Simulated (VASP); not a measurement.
# CuI2 in VASP: a series of runs, part 2 of 2

VASP 6.6.1.

**3. Single point, PBE (atoms moved at random)**

INCAR

```
SYSTEM = CuI2
PREC = Accurate
ENCUT = 520
EDIFF = 1E-6
ISMEAR = -1
SIGMA = 0.05
LREAL = .False.
LASPH = .True.
NELM = 100
ALGO = Normal
ISIF = 2
LWAVE = .False.
LCHARG = .True.
GGA = PE
LELF = .True.
LVHAR = .True.
NBANDS = 20
```

KPOINTS

```
Automatic mesh
0
Gamma
  5 5 6
  0 0 0
```

POSCAR

```
CuI2
1.0
    5.2003840000      0.0000000000      0.0000000000
    0.0000000000      5.2003840000      0.0000000000
    0.0000000000      0.0000000000      4.5441700000
I Cu
2 1
Direct
    0.4991500000      0.0064970000      0.0047360000
    0.0099590000      0.5084470000     -0.0019290000
   -0.0021860000     -0.0044180000      0.0028670000
```

Potentials or basis: VASP PAW PBE potentials, release 64 (I, Cu).

The run is started by

```
$ cat potpaw_PBE.64/I/POTCAR potpaw_PBE.64/Cu/POTCAR > POTCAR
$ mpirun -np 1 vasp_std > vasp.out
```

OUTCAR:

```text
SYSTEM = CuI2
   PREC = Accurate
   ENCUT = 520
   EDIFF = 1E-6
   ISMEAR = -1
   LREAL = .False.
   LASPH = .True.
   NELM = 100
   ISIF = 2
   GGA = PE

 ion  position               nearest neighbor table
   1  0.499  0.006  0.005-   3 2.59   3 2.61
   2  0.010  0.508  0.998-   3 2.53   3 2.67
   3  0.998  0.996  0.003-   2 2.53   1 2.59   1 2.61   2 2.67

  LATTYP: Found a simple tetragonal cell.
 ALAT       =     5.2003840000
 C/A-ratio  =     0.8738143183

  Lattice vectors:

 A1 = (   5.2003840000,   0.0000000000,   0.0000000000)
 A2 = (   0.0000000000,   5.2003840000,   0.0000000000)
 A3 = (   0.0000000000,   0.0000000000,   4.5441700000)

Analysis of symmetry for initial positions (statically):
=====================================================================
 Subroutine PRICEL returns:
 Original cell was already a primitive cell.

 Routine SETGRP: Setting up the symmetry group for a
 simple tetragonal supercell.

 Subroutine GETGRP returns: Found  1 space group operations
 (whereof  1 operations were pure point group operations)
 out of a pool of 16 trial point group operations.

The static configuration has the point symmetry C_1 .

Analysis of symmetry for dynamics (positions and initial velocities):
=====================================================================
 Subroutine PRICEL returns:
 Original cell was already a primitive cell.

 Routine SETGRP: Setting up the symmetry group for a
 simple tetragonal supercell.

 Subroutine GETGRP returns: Found  1 space group operations
 (whereof  1 operations were pure point group operations)
 out of a pool of 16 trial point group operations.

The dynamic configuration has the point symmetry C_1 .
[... 106 lines left out ...]
   NFREE  =      0    steps in history (QN), initial steepest desc. (CG)
   ISIF   =      2    stress and relaxation
   ISYM   =      2    0-nonsym 1-usesym 2-fastsym
   POTIM  = 0.5000    time-step for ionic-motion
   TEBEG  =    0.0;   TEEND  =   0.0 temperature during run
   PSTRESS=    0.0 pullay stress
   NELECT =      25.0000    total number of electrons
   NUPDOWN=      -1.0000    fix difference up-down
   EMIN   =  10.00;   EMAX   =-10.00  energy-range for DOS
   EFERMI =   0.00;   METHOD = LEGACY
   ISMEAR =    -1;   SIGMA  =   0.05  broadening in eV -4-tet -1-fermi 0-gaus
   EFERMI_NEDOS =   21; number of points for ismear=-14 and -15
   IALGO  =     38    algorithm
   IMIX   =      4    mixing-type and parameters
     AMIX     =   0.40;   BMIX     =  1.00
     AMIX_MAG =   1.60;   BMIX_MAG =  1.00
  volume/ion in A,a.u.               =      40.96       276.44
  Fermi-wavevector in a.u.,A,eV,Ry     =   0.962823  1.819471 12.612978  0.927028
  Thomas-Fermi vector in A             =   2.092315
   LORBIT       =      0    0 simple, 1 ext, 2 COOP (PROOUT), +10 PAW based schemes
   GGA     = PE    functional components
   LHFCALC =     F    Hartree Fock is set to
   AEXX    =    0.0000 exact exchange contribution
   IVDW    =     0    specifies the selected vdW correction
   LEPSILON=     F    determine dielectric tensor
   LRPA    =     F    only Hartree local field effects (RPA)
 non-spin polarized calculation
  energy-cutoff  :      520.00
  volume of cell :      122.89
 maximum number of plane-waves:      3352
   NGX = 19   NGY = 19   NGZ = 17

 number of electron      25.0000000 magnetization

 Free energy of the ion-electron system (eV)
  ---------------------------------------------------
  ext. energy  EPLUGINS =         0.00000000
  ---------------------------------------------------
  free energy    TOTEN  =        -6.48260820 eV

  energy without entropy =       -6.45232977  energy(sigma->0) =       -6.46746899

 E-fermi :   1.3863     XC(G=0):  -7.3915

 val. band max:        1.3854299296   @ k =   0.4000   0.2000   0.5000
 cond. band min:       1.3898927443   @ k =  -0.2000   0.2000   0.1667
 fundamental gap:      0.0044628148
 Fermi energy:         1.3863331019

 k-point     1 :       0.0000    0.0000    0.0000
  band No.  band energies     occupation
      1     -11.4457      2.00000
      2     -10.2290      2.00000
      3      -2.3633      2.00000
      4      -2.3529      2.00000
      5      -0.9053      2.00000
      6      -0.6665      2.00000
[... 541 lines left out ...]
     19       9.6578      0.00000
     20      10.0710      0.00000

 [... further k-points ...]
[... 5 lines left out ...]
  --------------------------------------------------------------------------------------
  -------------------------------------------------------------------------------------
  Total        0.7882823      0.9304827      0.4102850     -0.0371006      0.0089190      0.0003467
  in kB       10.2770143     12.1309125      5.3489781     -0.4836891      0.1162797      0.0045197
  external PRESSURE =       9.2523016 kB  Pullay stress =       0.0000000 kB

 VOLUME and BASIS-vectors are now :
 -----------------------------------------------------------------------------
  energy-cutoff  :      520.00
  volume of cell :      122.89
      direct lattice vectors                 reciprocal lattice vectors
     5.200384000  0.000000000  0.000000000     0.192293492  0.000000000  0.000000000
     0.000000000  5.200384000  0.000000000     0.000000000  0.192293492  0.000000000
     0.000000000  0.000000000  4.544170000     0.000000000  0.000000000  0.220062190

 POSITION                                       TOTAL-FORCE (eV/Angst)
 -----------------------------------------------------------------------------------
      2.59577      0.03379      0.02152         0.025923      0.059110     -0.001942
      0.05179      2.64412      4.53540        -0.008707     -0.386901     -0.002330
      5.18902      5.17741      0.01303        -0.017216      0.327790      0.004272
 -----------------------------------------------------------------------------------
    total drift:                               -0.000147     -0.000051      0.000689

  FREE ENERGIE OF THE ION-ELECTRON SYSTEM (eV)
  ---------------------------------------------------
  free  energy   TOTEN  =        -6.4826081974 eV

  energy  without entropy=       -6.4523297729  energy(sigma->0) =       -6.46746899
```

stdout:

```text
POSCAR found type information on POSCAR I Cu
 POSCAR found :  2 types and       3 ions
 scaLAPACK will be used
 LDA part: xc-table for (Slater+PW92), standard interpolation
 POSCAR, INCAR and KPOINTS ok, starting setup
 FFT: planning ... GRIDC
 FFT: planning ... GRID_SOFT
 FFT: planning ... GRID
 WAVECAR not read
 entering main loop
```

It took 2 min on 1 thread of Intel Xeon 6975P-C (Granite Rapids), shared host; peak memory 0.34 GiB.

What came out:

```
Free energy   : -6.4826 eV
Pressure      : 0.9 GPa
Largest force : 0.387 eV/Å
```

Forces on the atoms (eV/Å):
```
I    0.026  0.059 -0.002
I   -0.009 -0.387 -0.002
Cu  -0.017  0.328  0.004
```

Levels at points of the mesh, in eV from the Fermi level:
| k point | band 10 | band 11 | band 12 | band 13 | band 14 | band 15 | band 16 | band 17 |
| --- | --- | --- | --- | --- | --- | --- | --- | --- |
| (0.00, 0.00, 0.00) | -1.74 | -0.53 | -0.52 | -0.46 | 0.84 | 4.50 | 6.35 | 6.95 |
| (0.00, 0.00, 0.50) | -1.77 | -1.22 | -0.45 | -0.43 | 1.32 | 5.63 | 6.37 | 6.40 |

Caveat: the cell differs from its parent crystal (atoms moved at random); spin-orbit coupling is left out, which moves the levels of the heavy elements; an odd number of electrons without spin polarisation forces a metal; a magnetic or distorted state may lie lower; semilocal functionals often make such compounds metallic where correlation or magnetic order opens a gap, which also shifts bond lengths.
